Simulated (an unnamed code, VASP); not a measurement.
**Two plane-wave programs on HgC4F6**

```
Hg C F
1.0
     5.07576   -0.03720   -0.03624
    -1.77354    5.65904    0.01298
    -2.18878   -2.39174    5.93951
Hg C F
1 4 6
Direct
  0.00000 0.00000 0.00000
  0.20953 0.13373 0.81011
  0.79047 0.86627 0.18989
  0.19195 0.32294 0.73934
  0.80805 0.67706 0.26066
  0.38394 0.02006 0.74867
  0.61606 0.97994 0.25133
  0.32972 0.40939 0.61927
  0.67028 0.59061 0.38073
  0.02913 0.45014 0.78249
  0.97087 0.54986 0.21751
```

Alike in both runs: functional PBE; dispersion D3(BJ); k mesh 6 × 4 × 4; occupations gaussian, width 0.02 eV; no spin polarisation.

The unnamed code relaxed the structure, and its values are those at the end. VASP's run is a single point on that final structure, the one shown.

```csv
,VASP,unnamed code
version,VASP 6.6.1,unnamed code
potentials or method,"VASP PAW PBE potentials, release 64 (Hg, C, F)","scalar-relativistic, plane waves, PAW"
plane-wave cutoff (eV),520,420
valence electrons in the cell,70,78
```

```csv
,VASP,unnamed code,unnamed code less VASP
gap on the k mesh at the Fermi level (eV),3.59,3.58,-0.008
least direct gap on the mesh (eV),3.91,3.90,-0.012
pressure (GPa),0.9,0.0,-0.92
rms of the force components (eV/Å),0.218,0.001,-0.2161
```

One of these differences is far larger than is usual between the two programs; its cause wasn't traced. VASP's potentials hold 70 valence electrons a cell and the unnamed code's 78, so a difference there can come from the potentials and not from the codes.

Neither program's run includes spin-orbit coupling.

Time and hardware:

|  | unnamed code | VASP |
| --- | --- | --- |
| wall time | 210 s | not given |
| run on | 2 threads | 1 core |
| processor | Intel Xeon Platinum 8259CL (Skylake/Cascade Lake) | Intel Xeon Platinum 8259CL (Skylake/Cascade Lake) |
| launch command | `dft run input.yaml --threads 2 --pin off --max-ram 5120MiB --backend cpu --events-out ev --progress --plain --runs-dir out` | `mpirun -np 1 vasp_std > vasp.out` |

Each time is that of a single run on a host shared with other jobs, which can slow it. The unnamed code's time covers its whole relaxation, of 16 steps. The unnamed code was a development build. These times show the scale of the cost.
